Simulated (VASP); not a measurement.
Crystal: FeO.

```
Fe O
1.0
     0.00000    2.19767    2.19767
     2.19767    0.00000    2.19767
     2.19767    2.19767    0.00000
Fe O
1 1
Direct
  0.00000 0.00000 0.00000
  0.50000 0.50000 0.50000
```

Base run:

* Program: VASP 6.6.1
* Functional: revPBE
* Potentials or basis: VASP PAW PBE potentials, release 64 (Fe, O)
* Cutoff: 520 eV
* k mesh: 11 × 11 × 11
* Occupations: fermi-dirac, width 0.05 eV
* Spin: collinear spin, ferromagnetic start
* Starting moments: [3.0, 0.0] μB

Its results: band gap on the k mesh zero (filled and empty bands overlap); pressure -5.9 GPa; net moment 4.00 μB per cell; site moments Fe +3.63; O +0.29 μB.

Task: The run is repeated on the same cell with these changes: functional from revPBE to HSE06; k mesh from 11 × 11 × 11 to 6 × 6 × 6. What comes out?

Result: Band gap on the k mesh zero (filled and empty bands overlap); pressure -16.0 GPa; net moment 4.01 μB per cell; site moments Fe +3.74; O +0.24 μB.

Several settings changed at once.

Caveats: some runs use coarse meshes; the PAW data sets were made with another functional, which shifts forces and pressure a little; a cell with one magnetic atom can't hold antiferromagnetic order, which such compounds often take; the cell stands under tension (at least some runs); semilocal functionals often make such compounds metallic where correlation or magnetic order opens a gap, which also shifts bond lengths (at least some runs).

Wall-clock times with 2 atoms in the input: revPBE single point, 66 s on one MPI rank of Intel Xeon 8259CL; HSE06 single point, 53 min on one MPI rank of Intel Xeon Platinum 8259CL (Skylake/Cascade Lake). Launch command: `mpirun -np 1 vasp_std > vasp.out`. This isn't a like-for-like benchmark. The hosts were shared with other jobs, which can slow a run.
